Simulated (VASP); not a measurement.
# SnH (F-43m) in VASP: single point with PBE

Aim: the single point of SnH with PBE.

All numbers are computed with VASP 6.6.1; they aren't measurements. Logs are shortened: lines on timing, memory, paths and dates and some standing lists are left out, and cuts for length are marked.

## (1) The cell of the first run

Symmetry: F-43m, No. 216, cubic system. The conventional cell has a = 5.150 Å, b = 5.150 Å, c = 5.150 Å, α = 90.00°, β = 90.00°, γ = 90.00°. Within 2.9 Å of Sn (site symmetry -43m) lie 4 H at 2.23 Å. H (site symmetry -43m) has 4 Sn at 2.23 Å within 2.9 Å.

## (2) Single point, PBE

The input, INCAR:

```
PREC = Accurate
ENCUT = 500
EDIFF = 1E-6
ISMEAR = 0
SIGMA = 0.2
LREAL = False
LASPH = True
NELM = 120
ALGO = Normal
ISIF = 2
LWAVE = False
LCHARG = False
GGA = PE
NBANDS = 14
GGA_COMPAT = False
```

The input, KPOINTS:

```
regular mesh
0
Gamma
  7 7 7
```

The input, POSCAR:

```
SnH
1.0
    0.0000000000      2.5750000000      2.5750000000
    2.5750000000      0.0000000000      2.5750000000
    2.5750000000      2.5750000000      0.0000000000
Sn H
1 1
Direct
    0.0000000000      0.0000000000      0.0000000000
    0.2500000000      0.2500000000      0.2500000000
```

Potentials or basis: VASP PAW PBE potentials, release 64 (Sn_d, H).

Launch:

```sh
$ cat potpaw_PBE.64/Sn_d/POTCAR potpaw_PBE.64/H/POTCAR > POTCAR
$ mpirun -np 1 vasp_std > vasp.out
```

OUTCAR:

```text
PREC = Accurate
   ENCUT = 500
   EDIFF = 1E-6
   ISMEAR = 0
   LREAL = False
   LASPH = True
   NELM = 120
   ISIF = 2
   GGA = PE

 ion  position               nearest neighbor table
   1  0.000  0.000  0.000-   2 2.23   2 2.23   2 2.23   2 2.23
   2  0.250  0.250  0.250-   1 2.23   1 2.23   1 2.23   1 2.23

  LATTYP: Found a face centered cubic cell.
 ALAT       =     5.1500000000

  Lattice vectors:

 A1 = (   0.0000000000,   2.5750000000,   2.5750000000)
 A2 = (   2.5750000000,   0.0000000000,   2.5750000000)
 A3 = (   2.5750000000,   2.5750000000,   0.0000000000)

Analysis of symmetry for initial positions (statically):
=====================================================================
 Subroutine PRICEL returns:
 Original cell was already a primitive cell.

 Routine SETGRP: Setting up the symmetry group for a
 face centered cubic supercell.

 Subroutine GETGRP returns: Found 24 space group operations
 (whereof 24 operations were pure point group operations)
 out of a pool of 48 trial point group operations.

The static configuration has the point symmetry T_d .

Analysis of symmetry for dynamics (positions and initial velocities):
=====================================================================
 Subroutine PRICEL returns:
 Original cell was already a primitive cell.

 Routine SETGRP: Setting up the symmetry group for a
 face centered cubic supercell.

 Subroutine GETGRP returns: Found 24 space group operations
 (whereof 24 operations were pure point group operations)
 out of a pool of 48 trial point group operations.

The dynamic configuration has the point symmetry T_d .

 Subroutine INISYM returns: Found 24 space group operations
 (whereof 24 operations are pure point group operations),
 and found     1 'primitive' translations

----------------------------------------------------------------------------------------

                                     Primitive cell

  volume of cell :      34.1477

  direct lattice vectors                    reciprocal lattice vectors
     0.000000000  2.575000000  2.575000000    -0.194174757  0.194174757  0.194174757
     2.575000000  0.000000000  2.575000000     0.194174757 -0.194174757  0.194174757
     2.575000000  2.575000000  0.000000000     0.194174757  0.194174757 -0.194174757

  length of vectors
     3.641599923  3.641599923  3.641599923     0.336320545  0.336320545  0.336320545

  position of ions in fractional coordinates (direct lattice)
     0.000000000  0.000000000  0.000000000
     0.250000000  0.250000000  0.250000000

  ion indices of the primitive-cell ions
   primitive index   ion index
                 1           1
                 2           2

----------------------------------------------------------------------------------------

 KPOINTS: regular mesh

Automatic generation of k-mesh.
 Grid dimensions read from file:
 generate k-points for:    7    7    7

 Generating k-lattice:

  Cartesian coordinates                     Fractional coordinates (reciprocal lattice)
    -0.027739251  0.027739251  0.027739251     0.142857143  0.000000000  0.000000000
     0.027739251 -0.027739251  0.027739251     0.000000000  0.142857143  0.000000000
     0.027739251  0.027739251 -0.027739251     0.000000000  0.000000000  0.142857143

  Length of vectors
     0.048045792  0.048045792  0.048045792

  Shift w.r.t. Gamma in fractional coordinates (k-lattice)
     0.000000000  0.000000000  0.000000000

 Subroutine IBZKPT returns following result:
 ===========================================

 Found     20 irreducible k-points:

 Following reciprocal coordinates:
            Coordinates               Weight
  0.000000  0.000000  0.000000      1.000000
  0.142857  0.000000  0.000000      8.000000
  0.285714  0.000000  0.000000      8.000000
  0.428571  0.000000  0.000000      8.000000
  0.142857  0.142857  0.000000      6.000000
  0.285714  0.142857  0.000000     24.000000
[... 12 lines left out ...]
 -0.428571  0.428571  0.142857     24.000000
 -0.285714  0.428571  0.142857     24.000000
   k-points           NKPTS =     20   k-points in BZ     NKDIM =     20   number of bands    NBANDS=     14
   number of dos      NEDOS =    301   number of ions     NIONS =      2
   total plane-waves  NPLWV =  21952
   dimension x,y,z NGX =    28 NGY =   28 NGZ =   28
   dimension x,y,z NGXF=    56 NGYF=   56 NGZF=   56
   ions per type =               1   1
   NGX,Y,Z   is equivalent  to a cutoff of  12.78, 12.78, 12.78 a.u.
   NGXF,Y,Z  is equivalent  to a cutoff of  25.57, 25.57, 25.57 a.u.
 SYSTEM =  unknown system
   PREC   = accura    normal or accurate (medium, high low for compatibility)
   ISTART =      0    job   : 0-new  1-cont  2-samecut
   ICHARG =      2    charge: 1-file 2-atom 10-const
   ISPIN  =      1    spin polarized calculation?
   LNONCOLLINEAR =      F non collinear calculations
   LSORBIT =      F    spin-orbit coupling
   LASPH  =      T    aspherical Exc in radial PAW
   ENCUT  =  500.0 eV  36.75 Ry    6.06 a.u.   6.64  6.64  6.64*2*pi/ulx,y,z
   NELM   =    120;   NELMIN=  2; NELMDL= -5     # of ELM steps
   EDIFF  = 0.1E-05   stopping-criterion for ELM
   LREAL  =      F    real-space projection
   EDIFFG = 0.1E-04   stopping-criterion for IOM
   NSW    =      0    number of steps for IOM
   IBRION =     -1    ionic relax: 0-MD 1-quasi-New 2-CG
   NFREE  =      0    steps in history (QN), initial steepest desc. (CG)
   ISIF   =      2    stress and relaxation
   ISYM   =      2    0-nonsym 1-usesym 2-fastsym
   POTIM  = 0.5000    time-step for ionic-motion
   TEBEG  =    0.0;   TEEND  =   0.0 temperature during run
   PSTRESS=    0.0 pullay stress
   NELECT =      15.0000    total number of electrons
   NUPDOWN=      -1.0000    fix difference up-down
   EMIN   =  10.00;   EMAX   =-10.00  energy-range for DOS
   EFERMI =   0.00;   METHOD = LEGACY
   ISMEAR =     0;   SIGMA  =   0.20  broadening in eV -4-tet -1-fermi 0-gaus
   EFERMI_NEDOS =   21; number of points for ismear=-14 and -15
   IALGO  =     38    algorithm
   IMIX   =      4    mixing-type and parameters
     AMIX     =   0.40;   BMIX     =  1.00
     AMIX_MAG =   1.60;   BMIX_MAG =  1.00
  volume/ion in A,a.u.               =      17.07       115.22
  Fermi-wavevector in a.u.,A,eV,Ry     =   1.244471  2.351709 21.071443  1.548707
  Thomas-Fermi vector in A             =   2.378736
   LORBIT       =      0    0 simple, 1 ext, 2 COOP (PROOUT), +10 PAW based schemes
   GGA     = PE    functional components
   LHFCALC =     F    Hartree Fock is set to
   AEXX    =    0.0000 exact exchange contribution
   IVDW    =     0    specifies the selected vdW correction
   LEPSILON=     F    determine dielectric tensor
   LRPA    =     F    only Hartree local field effects (RPA)
 non-spin polarized calculation
 Gauss-broadening in eV      SIGMA  =   0.20
  energy-cutoff  :      500.00
  volume of cell :       34.15
 maximum number of plane-waves:       893
   NGX = 13   NGY = 13   NGZ = 13

 number of electron      14.9999998 magnetization

 Free energy of the ion-electron system (eV)
  ---------------------------------------------------
  ext. energy  EPLUGINS =         0.00000000
  ---------------------------------------------------
  free energy    TOTEN  =        -6.16652227 eV

  energy without entropy =       -6.15042066  energy(sigma->0) =       -6.15847147

 E-fermi :   6.4146     XC(G=0):  -9.7615

 val. band max:        6.3007052024   @ k =   0.4286   0.2857   0.0000
 cond. band min:       6.6112431531   @ k =  -0.4286   0.4286   0.1429
 fundamental gap:      0.3105379507
 Fermi energy:         6.4145888139

 k-point     1 :       0.0000    0.0000    0.0000
  band No.  band energies     occupation
      1     -15.2747      2.00000
      2     -15.2747      2.00000
      3     -15.2747      2.00000
      4     -15.2339      2.00000
      5     -15.2339      2.00000
      6      -4.8505      2.00000
      7       8.3418      0.00000
      8      11.8760      0.00000
      9      11.8760      0.00000
     10      11.8760      0.00000
     11      15.6277      0.00000
     12      15.6277      0.00000
     13      15.6277      0.00000
     14      17.0559      0.00000

 k-point     2 :       0.1429    0.0000    0.0000
  band No.  band energies     occupation
      1     -15.2756      2.00000
      2     -15.2675      2.00000
      3     -15.2675      2.00000
      4     -15.2329      2.00000
      5     -15.2329      2.00000
      6      -4.5112      2.00000
      7       7.3160      0.00000
      8      10.1422      0.00000
      9      11.4083      0.00000
     10      11.4083      0.00000
     11      16.3092      0.00000
     12      16.3092      0.00000
     13      16.7979      0.00000
     14      18.0846      0.00000

 k-point     3 :       0.2857    0.0000    0.0000
  band No.  band energies     occupation
      1     -15.2785      2.00000
      2     -15.2639      2.00000
      3     -15.2639      2.00000
      4     -15.2177      2.00000
      5     -15.2177      2.00000
      6      -3.5120      2.00000
      7       4.3609      2.00000
      8       9.3629      0.00000
      9      10.7062      0.00000
     10      10.7062      0.00000
     11      15.9592      0.00000
     12      15.9592      0.00000
     13      16.1630      0.00000
     14      19.0011      0.00000

 k-point     4 :       0.4286    0.0000    0.0000
  band No.  band energies     occupation
      1     -15.2814      2.00000
      2     -15.2680      2.00000
      3     -15.2680      2.00000
      4     -15.1983      2.00000
      5     -15.1983      2.00000
      6      -2.0617      2.00000
      7       1.6406      2.00000
      8       9.1591      0.00000
      9      10.2993      0.00000
     10      10.2993      0.00000
     11      15.2134      0.00000
     12      15.2134      0.00000
     13      15.3278      0.00000
     14      21.3944      0.00000

 k-point     5 :       0.1429    0.1429    0.0000
  band No.  band energies     occupation
      1     -15.2854      2.00000
      2     -15.2583      2.00000
      3     -15.2583      2.00000
      4     -15.2417      2.00000
      5     -15.2273      2.00000
      6      -4.3976      2.00000
      7       7.3763      0.00000
      8      10.3499      0.00000
      9      10.3499      0.00000
     10      10.6048      0.00000
     11      15.6358      0.00000
[... 208 lines left out ...]
 k-point    18 :      -0.4286    0.2857    0.1429
  band No.  band energies     occupation
      1     -15.2794      2.00000
      2     -15.2639      2.00000
      3     -15.2360      2.00000
      4     -15.2190      2.00000
      5     -15.1992      2.00000
      6      -1.2013      2.00000
      7       2.0989      2.00000
      8       5.4042      2.00000
      9       7.8906      0.00000
     10      11.8476      0.00000
     11      14.5680      0.00000
     12      16.8951      0.00000
     13      19.3654      0.00000
     14      20.9125      0.00000

 k-point    19 :      -0.4286    0.4286    0.1429
  band No.  band energies     occupation
      1     -15.3041      2.00000
      2     -15.2678      2.00000
      3     -15.2212      2.00000
      4     -15.2041      2.00000
      5     -15.1908      2.00000
      6      -0.5578      2.00000
      7       1.9228      2.00000
      8       5.3855      2.00000
      9       6.6112      0.16436
     10      11.0458      0.00000
     11      13.1805      0.00000
     12      17.7477      0.00000
     13      20.9328      0.00000
     14      22.9259      0.00000

 k-point    20 :      -0.2857    0.4286    0.1429
  band No.  band energies     occupation
      1     -15.2831      2.00000
      2     -15.2547      2.00000
      3     -15.2395      2.00000
      4     -15.2178      2.00000
      5     -15.1913      2.00000
      6       0.0950      2.00000
      7       1.3823      2.00000
      8       4.4458      2.00000
      9       6.6347      0.11955
     10      11.9625      0.00000
     11      15.2091      0.00000
     12      17.0234      0.00000
     13      18.2684      0.00000
     14      22.1093      0.00000

------------------------ aborting loop because EDIFF is reached ----------------------------------------

  FORCE on cell =-STRESS in cart. coord.  units (eV):
  Direction    XX          YY          ZZ          XY          YZ          ZX
  --------------------------------------------------------------------------------------
  -------------------------------------------------------------------------------------
  Total        0.1148057      0.1148057      0.1148057     -0.0000000      0.0000000      0.0000000
  in kB        5.3865695      5.3865695      5.3865695     -0.0000000      0.0000000      0.0000000
  external PRESSURE =       5.3865695 kB  Pullay stress =       0.0000000 kB

 VOLUME and BASIS-vectors are now :
 -----------------------------------------------------------------------------
  energy-cutoff  :      500.00
  volume of cell :       34.15
      direct lattice vectors                 reciprocal lattice vectors
     0.000000000  2.575000000  2.575000000    -0.194174757  0.194174757  0.194174757
     2.575000000  0.000000000  2.575000000     0.194174757 -0.194174757  0.194174757
     2.575000000  2.575000000  0.000000000     0.194174757  0.194174757 -0.194174757

 POSITION                                       TOTAL-FORCE (eV/Angst)
 -----------------------------------------------------------------------------------
      0.00000      0.00000      0.00000        -0.000000     -0.000000     -0.000000
      1.28750      1.28750      1.28750         0.000000      0.000000      0.000000
 -----------------------------------------------------------------------------------
    total drift:                               -0.000000     -0.000000     -0.000000

  FREE ENERGIE OF THE ION-ELECTRON SYSTEM (eV)
  ---------------------------------------------------
  free  energy   TOTEN  =        -6.1665222725 eV

  energy  without entropy=       -6.1504206584  energy(sigma->0) =       -6.15847147
```

It took 9.3 s on 1 thread of Intel Xeon (Emerald Rapids), shared host; peak memory 0.16 GiB.

Results:

* Free energy: -6.1665 eV
* Pressure: 0.5 GPa
* Band gap on the k mesh: zero (an odd number of electrons rules out a gap without spin polarisation)

Caveat: spin-orbit coupling is left out, which moves the levels of the heavy elements; an odd number of electrons without spin polarisation forces a metal; a magnetic or distorted state may lie lower.

The gap in the log of VASP goes by the Fermi energy; the results here count the filled bands.